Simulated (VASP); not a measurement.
# H10CO5 in VASP: single point with PBE+D3(BJ)

Aim: the single point of H10CO5 with PBE+D3(BJ).

Everything below comes from runs of VASP 6.6.1. Logs are shortened: lines on timing, memory, paths and dates and some standing lists are left out, and cuts for length are marked.

## Step 1: The cell of the first run

The cell holds a disordered packing, 16 atoms: a = 5.461 Å, b = 5.461 Å, c = 5.461 Å, α = 90.00°, β = 90.00°, γ = 90.00°.

## Step 2: Single point, PBE+D3(BJ)

INCAR reads:

```
PREC = Accurate
ENCUT = 1000
EDIFF = 1E-6
ISMEAR = -1
SIGMA = 0.05
LREAL = Auto
LASPH = True
NELM = 120
ALGO = Normal
ISIF = 2
LWAVE = False
LCHARG = True
GGA = PE
IVDW = 12
LELF = True
LVHAR = True
NBANDS = 36
GGA_COMPAT = False
```

KPOINTS reads:

```
Automatic mesh
0
Gamma
  1 1 1
```

POSCAR reads:

```
H10CO5
1.0
    5.4614380000      0.0000000000      0.0000000000
    0.0000000000      5.4614380000      0.0000000000
    0.0000000000      0.0000000000      5.4614380000
O H C
5 10 1
Direct
    0.5727246194      0.5351704075      0.7040636550
    0.1072794381      0.3120057391      0.6499936464
    0.7921723180      0.9294255469      0.8414267451
    0.7289289011      0.4178752922      0.2354874302
    0.1186317596      0.7866060184      0.1721707726
    0.4168865416      0.5211081770      0.7883637972
    0.5348408240      0.4538365170      0.5527481956
   -0.0064451890      0.3288144990      0.5115502547
    0.0304315457      0.1481294853      0.7055101605
    0.7465982402      0.7694859852      0.7660253582
    0.8844557056      0.9004405067      0.9936943347
    0.8714554665      0.5074670810      0.1639494946
    0.7223189204      0.2463636866      0.1639861150
    0.3096437239      0.9666135549      0.4380165077
    0.4779144247      0.7439981924      0.2080038261
    0.3102662705      0.8285546774      0.2823432217
```

Potentials or basis: VASP PAW PBE potentials, release 64 (O_h, H_h, C_h).

Started as:

```bash
$ cat potpaw_PBE.64/O_h/POTCAR potpaw_PBE.64/H_h/POTCAR potpaw_PBE.64/C_h/POTCAR > POTCAR
$ mpirun -np 1 vasp_gam > vasp.out
```

OUTCAR:

```text
PREC = Accurate
   ENCUT = 1000
   EDIFF = 1E-6
   ISMEAR = -1
   LREAL = Auto
   LASPH = True
   NELM = 120
   ISIF = 2
   GGA = PE
   IVDW = 12
 IVDW          = 12

 ion  position               nearest neighbor table
   1  0.573  0.535  0.704-   7 0.96   6 0.97
   2  0.107  0.312  0.650-   8 0.98   9 1.03
   3  0.792  0.929  0.841-  11 0.99  10 1.00
   4  0.729  0.418  0.235-  12 1.00  13 1.02
   5  0.119  0.787  0.172-  16 1.23
   6  0.417  0.521  0.788-   1 0.97
   7  0.535  0.454  0.553-   1 0.96
   8  0.994  0.329  0.512-   2 0.98
   9  0.030  0.148  0.706-   2 1.03
  10  0.747  0.769  0.766-   3 1.00
  11  0.884  0.900  0.994-   3 0.99
  12  0.871  0.507  0.164-   4 1.00
  13  0.722  0.246  0.164-   4 1.02
  14  0.310  0.967  0.438-  16 1.14
  15  0.478  0.744  0.208-  16 1.10
  16  0.310  0.829  0.282-  15 1.10  14 1.14   5 1.23

  LATTYP: Found a simple cubic cell.
 ALAT       =     5.4614380000

  Lattice vectors:

 A1 = (   5.4614380000,   0.0000000000,   0.0000000000)
 A2 = (   0.0000000000,   5.4614380000,   0.0000000000)
 A3 = (   0.0000000000,   0.0000000000,   5.4614380000)

Analysis of symmetry for initial positions (statically):
=====================================================================
 Subroutine PRICEL returns:
 Original cell was already a primitive cell.

 Routine SETGRP: Setting up the symmetry group for a
 simple cubic supercell.

 Subroutine GETGRP returns: Found  1 space group operations
 (whereof  1 operations were pure point group operations)
 out of a pool of 48 trial point group operations.

The static configuration has the point symmetry C_1 .

Analysis of symmetry for dynamics (positions and initial velocities):
=====================================================================
 Subroutine PRICEL returns:
 Original cell was already a primitive cell.

 Routine SETGRP: Setting up the symmetry group for a
 simple cubic supercell.

 Subroutine GETGRP returns: Found  1 space group operations
 (whereof  1 operations were pure point group operations)
 out of a pool of 48 trial point group operations.

The dynamic configuration has the point symmetry C_1 .

 Subroutine INISYM returns: Found  1 space group operations
 (whereof  1 operations are pure point group operations),
 and found     1 'primitive' translations

----------------------------------------------------------------------------------------

                                     Primitive cell

  volume of cell :     162.9000

  direct lattice vectors                    reciprocal lattice vectors
     5.461438000  0.000000000  0.000000000     0.183101960  0.000000000  0.000000000
     0.000000000  5.461438000  0.000000000     0.000000000  0.183101960  0.000000000
     0.000000000  0.000000000  5.461438000     0.000000000  0.000000000  0.183101960

  length of vectors
     5.461438000  5.461438000  5.461438000     0.183101960  0.183101960  0.183101960

  position of ions in fractional coordinates (direct lattice)
     0.572724619  0.535170407  0.704063655
     0.107279438  0.312005739  0.649993646
     0.792172318  0.929425547  0.841426745
     0.728928901  0.417875292  0.235487430
     0.118631760  0.786606018  0.172170773
     0.416886542  0.521108177  0.788363797
[... 8 lines left out ...]
     0.477914425  0.743998192  0.208003826
     0.310266271  0.828554677  0.282343222

  ion indices of the primitive-cell ions
   primitive index   ion index
                 1           1
                 2           2
                 3           3
                 4           4
                 5           5
                 6           6
[... 8 lines left out ...]
                15          15
                16          16

----------------------------------------------------------------------------------------

 KPOINTS: Automatic mesh

Automatic generation of k-mesh.
 Grid dimensions read from file:
 generate k-points for:    1    1    1

 Generating k-lattice:

  Cartesian coordinates                     Fractional coordinates (reciprocal lattice)
     0.183101960  0.000000000  0.000000000     1.000000000  0.000000000  0.000000000
     0.000000000  0.183101960  0.000000000     0.000000000  1.000000000  0.000000000
     0.000000000  0.000000000  0.183101960     0.000000000  0.000000000  1.000000000

  Length of vectors
     0.183101960  0.183101960  0.183101960

  Shift w.r.t. Gamma in fractional coordinates (k-lattice)
     0.000000000  0.000000000  0.000000000

 Subroutine IBZKPT returns following result:
 ===========================================

 Found      1 irreducible k-points:

 Following reciprocal coordinates:
            Coordinates               Weight
  0.000000  0.000000  0.000000      1.000000
   k-points           NKPTS =      1   k-points in BZ     NKDIM =      1   number of bands    NBANDS=     36
   number of dos      NEDOS =    301   number of ions     NIONS =     16
   total plane-waves  NPLWV = 175616
   dimension x,y,z NGX =    56 NGY =   56 NGZ =   56
   dimension x,y,z NGXF=   112 NGYF=  112 NGZF=  112
   ions per type =               5  10   1
   NGX,Y,Z   is equivalent  to a cutoff of  17.05, 17.05, 17.05 a.u.
   NGXF,Y,Z  is equivalent  to a cutoff of  34.09, 34.09, 34.09 a.u.
 SYSTEM =  unknown system
   PREC   = accura    normal or accurate (medium, high low for compatibility)
   ISTART =      0    job   : 0-new  1-cont  2-samecut
   ICHARG =      2    charge: 1-file 2-atom 10-const
   ISPIN  =      1    spin polarized calculation?
   LNONCOLLINEAR =      F non collinear calculations
   LSORBIT =      F    spin-orbit coupling
   LASPH  =      T    aspherical Exc in radial PAW
   ENCUT  = 1000.0 eV  73.50 Ry    8.57 a.u.  14.08 14.08 14.08*2*pi/ulx,y,z
   NELM   =    120;   NELMIN=  2; NELMDL= -5     # of ELM steps
   EDIFF  = 0.1E-05   stopping-criterion for ELM
   LREAL  =      T    real-space projection
   EDIFFG = 0.1E-04   stopping-criterion for IOM
   NSW    =      0    number of steps for IOM
   IBRION =     -1    ionic relax: 0-MD 1-quasi-New 2-CG
   NFREE  =      0    steps in history (QN), initial steepest desc. (CG)
   ISIF   =      2    stress and relaxation
   ISYM   =      2    0-nonsym 1-usesym 2-fastsym
   POTIM  = 0.5000    time-step for ionic-motion
   TEBEG  =    0.0;   TEEND  =   0.0 temperature during run
   PSTRESS=    0.0 pullay stress
   NELECT =      44.0000    total number of electrons
   NUPDOWN=      -1.0000    fix difference up-down
   EMIN   =  10.00;   EMAX   =-10.00  energy-range for DOS
   EFERMI =   0.00;   METHOD = LEGACY
   ISMEAR =    -1;   SIGMA  =   0.05  broadening in eV -4-tet -1-fermi 0-gaus
   EFERMI_NEDOS =   21; number of points for ismear=-14 and -15
   IALGO  =     38    algorithm
   IMIX   =      4    mixing-type and parameters
     AMIX     =   0.40;   BMIX     =  1.00
     AMIX_MAG =   1.60;   BMIX_MAG =  1.00
  volume/ion in A,a.u.               =      10.18        68.71
  Fermi-wavevector in a.u.,A,eV,Ry     =   1.058243  1.999789 15.236867  1.119878
  Thomas-Fermi vector in A             =   2.193545
   LORBIT       =      0    0 simple, 1 ext, 2 COOP (PROOUT), +10 PAW based schemes
   GGA     = PE    functional components
   LHFCALC =     F    Hartree Fock is set to
   AEXX    =    0.0000 exact exchange contribution
   IVDW    =    12    specifies the selected vdW correction
   LEPSILON=     F    determine dielectric tensor
   LRPA    =     F    only Hartree local field effects (RPA)
 non-spin polarized calculation
  energy-cutoff  :     1000.00
  volume of cell :      162.90
 maximum number of plane-waves:      5877
   NGX = 29   NGY = 29   NGZ = 29

 number of electron      44.0000002 magnetization

 Free energy of the ion-electron system (eV)
  ---------------------------------------------------
  ext. energy  EPLUGINS =         0.00000000
  ---------------------------------------------------
  free energy    TOTEN  =       -80.39266890 eV

  energy without entropy =      -80.39266890  energy(sigma->0) =      -80.39266890

 E-fermi :  -1.5422     XC(G=0):  -7.0229

 val. band max:       -2.7841667433   @ k =   0.0000   0.0000   0.0000
 cond. band min:       0.5522550087   @ k =   0.0000   0.0000   0.0000
 fundamental gap:      3.3364217520
 Fermi energy:        -1.5421998639

 k-point     1 :       0.0000    0.0000    0.0000
  band No.  band energies     occupation
      1     -23.3814      2.00000
      2     -21.7569      2.00000
      3     -21.3967      2.00000
      4     -20.7935      2.00000
      5     -20.6259      2.00000
      6     -12.2774      2.00000
[... 26 lines left out ...]
     33       8.5995      0.00000
     34       9.0912      0.00000
 [bands above 34 left out]

------------------------ aborting loop because EDIFF is reached ----------------------------------------

 Edisp (eV)   -0.60597

 E8    (eV) :    -0.1282

  FORCE on cell =-STRESS in cart. coord.  units (eV):
  Direction    XX          YY          ZZ          XY          YZ          ZX
  --------------------------------------------------------------------------------------
  -------------------------------------------------------------------------------------
  Total      -1.32613    -2.83784    -0.45697    -2.12775    -0.84397     0.54078
  in kB     -13.04297   -27.91112    -4.49447   -20.92716    -8.30078     5.31872
  external pressure =      -15.15 kB  Pullay stress =        0.00 kB

 VOLUME and BASIS-vectors are now :
 -----------------------------------------------------------------------------
  energy-cutoff  :     1000.00
  volume of cell :      162.90
      direct lattice vectors                 reciprocal lattice vectors
     5.461438000  0.000000000  0.000000000     0.183101960  0.000000000  0.000000000
     0.000000000  5.461438000  0.000000000     0.000000000  0.183101960  0.000000000
     0.000000000  0.000000000  5.461438000     0.000000000  0.000000000  0.183101960

 POSITION                                       TOTAL-FORCE (eV/Angst)
 -----------------------------------------------------------------------------------
      3.12790      2.92280      3.84520        -0.586515      0.176219      0.279767
      0.58590      1.70400      3.54990        -1.092311     -2.207524     -0.207098
      4.32640      5.07600      4.59540         0.425453      0.713406      0.225787
      3.98100      2.28220      1.28610         0.757593     -1.390004     -0.517606
      0.64790      4.29600      0.94030         0.202396     -0.297953      0.515027
      2.27680      2.84600      4.30560        -0.093678      0.037205      0.194814
[... 8 lines left out ...]
      2.61010      4.06330      1.13600         0.460316      0.000297      0.426261
      1.69450      4.52510      1.54200        -0.648577      0.868625     -0.179892
 -----------------------------------------------------------------------------------
    total drift:                               -0.001413     -0.000029      0.004090

  FREE ENERGIE OF THE ION-ELECTRON SYSTEM (eV)
  ---------------------------------------------------
  free  energy   TOTEN  =       -80.9986403314 eV

  energy  without entropy=      -80.9986403313  energy(sigma->0) =      -80.99864033
```

Wall time 29 s (1 thread of AMD EPYC 7R13 (Zen 3), shared host); peak memory 0.35 GiB.

What came out:

| Property | Result |
| --- | --- |
| Free energy | -80.9986 eV |
| Pressure | -1.5 GPa |
| Largest force | 2.472 eV/Å |
| Dispersion energy per atom | -0.038 eV |

Forces on the atoms (eV/Å):
```
O   -0.587  0.176  0.280
O   -1.092 -2.208 -0.207
O    0.425  0.713  0.226
O    0.758 -1.390 -0.518
O    0.202 -0.298  0.515
H   -0.094  0.037  0.195
H    0.358 -0.244 -0.593
H    0.143  0.710  0.073
H    0.660  1.387  0.173
H   -0.042  0.153  0.427
H   -0.264 -0.359 -0.700
H   -0.830 -0.800  0.105
H    0.325  1.861  0.161
H    0.225 -0.608 -0.383
H    0.460  0.000  0.426
C   -0.649  0.869 -0.180
```

Caveat: the k points lie up to 1.15 Å⁻¹ apart, too coarse for converged energies, forces and pressures.
